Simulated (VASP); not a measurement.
Write the native input for VASP 6.6.1 that does the following.

```
Task                   : single point
Functional             : r2SCAN
Potentials or basis    : VASP PAW PBE potentials, release 64 (Cd, Ge_d)
Cutoff                 : 550 eV
k mesh                 : 9 × 9 × 9
Occupations            : fermi-dirac, width 0.1 eV
Spin                   : no spin polarisation
Dipole correction      : no
Further INCAR settings : ALGO = Normal; EDIFF = 1e-06; NBANDS = 20
```

Crystal: CdGe.

```
CELL_PARAMETERS angstrom
3.78030 0.00000 0.00000
0.00000 3.78030 0.00000
0.00000 0.00000 3.78030
ATOMIC_POSITIONS crystal
Cd 0.00000 0.00000 0.00000
Ge 0.50000 0.50000 0.50000
```

These files were run (other wordings do the same):

POSCAR

```
CdGe
1.0
    3.7803050000      0.0000000000      0.0000000000
    0.0000000000      3.7803050000      0.0000000000
    0.0000000000      0.0000000000      3.7803050000
Cd Ge
1 1
Direct
    0.0000000000      0.0000000000      0.0000000000
    0.5000000000      0.5000000000      0.5000000000
```

INCAR.step1

```
SYSTEM = CdGe
PREC = Accurate
ENCUT = 550
ISMEAR = -1
SIGMA = 0.1
LREAL = .FALSE.
LASPH = .TRUE.
NELM = 120
NBANDS = 20
GGA = PE
ALGO = Normal
EDIFF = 1E-5
LWAVE = .TRUE.
LCHARG = .FALSE.
GGA_COMPAT = .FALSE.
```

INCAR.step2

```
SYSTEM = CdGe
PREC = Accurate
ENCUT = 550
EDIFF = 1E-6
ISMEAR = -1
SIGMA = 0.1
LREAL = .FALSE.
LASPH = .TRUE.
NELM = 120
ALGO = Normal
ISIF = 2
LWAVE = .FALSE.
LCHARG = .FALSE.
METAGGA = R2SCAN
LMIXTAU = .TRUE.
NBANDS = 20
ISTART = 1
GGA_COMPAT = .FALSE.
```

KPOINTS

```
Automatic mesh
0
G
  9 9 9
  0 0 0
```

Potentials or basis: VASP PAW PBE potentials, release 64 (Cd, Ge_d).

Command:

```sh
$ cat potpaw_PBE.64/Cd/POTCAR potpaw_PBE.64/Ge_d/POTCAR > POTCAR
$ cp INCAR.step1 INCAR
$ mpirun -np 1 vasp_std > vasp.out
$ cp INCAR.step2 INCAR
$ mpirun -np 1 vasp_std > vasp.out
```

It gave:

```
Pressure               : -8.7 GPa
Band gap on the k mesh : zero (bands 13 and 14 overlap by 3.44 eV)
```

Caveat: the cell stands under tension; the PAW data sets were made with another functional, which shifts forces and pressure a little.

Run time: 3.7 min on 1 thread of Intel Xeon 8481C (shared host), peak memory 0.19 GiB.
